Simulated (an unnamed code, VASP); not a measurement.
# SiC in VASP and in the unnamed code

The input POSCAR:

```
SiC
1.0
    3.0760000000      0.0000000000      0.0000000000
   -1.5380000000      2.6638941420      0.0000000000
    0.0000000000      0.0000000000      5.0480000000
Si C
2 2
Direct
    0.6666666667      0.3333333333      0.5000000000
    0.3333333333      0.6666666667      0.0000000000
    0.6666666667      0.3333333333      0.8850000000
    0.3333333333      0.6666666667      0.3850000000
```

Contents of INCAR.step1:

```
SYSTEM = SiC
PREC = Accurate
ENCUT = 520
EDIFF = 1E-5
ISMEAR = -1
SIGMA = 0.05
LREAL = .FALSE.
LASPH = .TRUE.
NELM = 60
ALGO = Normal
ISIF = 2
LWAVE = .TRUE.
LCHARG = .FALSE.
NBANDS = 16
GGA = PE
```

File INCAR.step2:

```
SYSTEM = SiC
PREC = Accurate
ENCUT = 520
EDIFF = 1E-7
ISMEAR = -1
SIGMA = 0.05
LREAL = .FALSE.
LASPH = .TRUE.
NELM = 60
ALGO = Normal
ISIF = 2
LWAVE = .FALSE.
LCHARG = .FALSE.
GGA = PE
LHFCALC = .TRUE.
AEXX = 0.5
HFSCREEN = 0.2078699
PRECFOCK = Normal
NBANDS = 16
ISTART = 1
```

The input KPOINTS:

```
regular mesh
0
G
  6 6 3
  0 0 0
```

Contents of input.yaml:

```yaml
crystal:
  lattice:
    - [3.076, 0.0, 0.0]
    - [-1.538, 2.663894142, 0.0]
    - [0.0, 0.0, 5.048]
  atoms:
    - { symbol: Si, position: [0.6666666667, 0.3333333333, 0.5] }
    - { symbol: Si, position: [0.3333333333, 0.6666666667, 0.0] }
    - { symbol: C, position: [0.6666666667, 0.3333333333, 0.885] }
    - { symbol: C, position: [0.3333333333, 0.6666666667, 0.385] }
hamiltonian:
  xc:
    exchange: pbe
    correlation: pbe
    exx: { coeff: 0.5, omega: 0.2078699 }
  pseudopotentials: { kind: paw }
kpoints:
  mp_grid: { grid: [6, 6, 3] }
scf:
  occupations: { method: fermi_dirac, width: 0.05 }
output:
  forces: true
  stress: true
  eigenvalues: true
```

Alike in both runs: task single point; functional PBE-based screened hybrid with a share of 0.5 of exact exchange and HFSCREEN = 0.2078699; k mesh 6 × 6 × 3; occupations fermi-dirac, width 0.05 eV; no spin polarisation.

|  | VASP | unnamed code |
| --- | --- | --- |
| version | VASP 6.6.1 | unnamed code |
| potentials or method | VASP PAW PBE potentials, release 64 (Si, C) | unnamed-code PAW |
| plane-wave cutoff (eV) | 520 | 420 |
| valence electrons in the cell | 16 | 16 |

The unnamed code gave:

```
gap on the k mesh at the Fermi level (eV)                     : 4.11
least direct gap on the mesh (eV)                             : 6.33
pressure (GPa)                                                : -5.4
traceless stress, the component that is largest in VASP (GPa) : -3.28
rms of the force components (eV/Å)                            : 0.457
```

**Question.** What did VASP give for the same quantities?

**Answer.** gap on the k mesh at the Fermi level (eV): 4.12; least direct gap on the mesh (eV): 6.35; pressure (GPa): -6.1; traceless stress, the component that is largest in VASP (GPa): -3.14; rms of the force components (eV/Å): 0.457.

VASP's potentials were made for PBE, not for PBE-based screened hybrid. Atom by atom the forces differ by 0.000 eV/Å (rms over components). The functional is the same, so the differences come from potentials, cutoffs and numerics.

Noted on the unnamed code's run: odd divisions of the mesh miss points on the zone boundary, where band edges often lie, so the gap on the mesh can be too wide.

Cost of the runs:

|  | VASP | unnamed code |
| --- | --- | --- |
| wall time | not given | 17 s |
| run on | 1 core | 1 thread |
| processor | AMD EPYC 9R45 (Zen 5) | Intel Xeon at 2.3 GHz |
| launch command | `mpirun -np 1 vasp_std > vasp.out` | `dft run input.yaml --threads 1 --pin off --max-ram 3584MiB --backend cpu --events-out ev --progress --plain --runs-dir out` |

Each time is that of a single run on a shared host, so it is rough. A time includes anything else that the run computed. The unnamed code was a development build. These times show the scale of the cost.
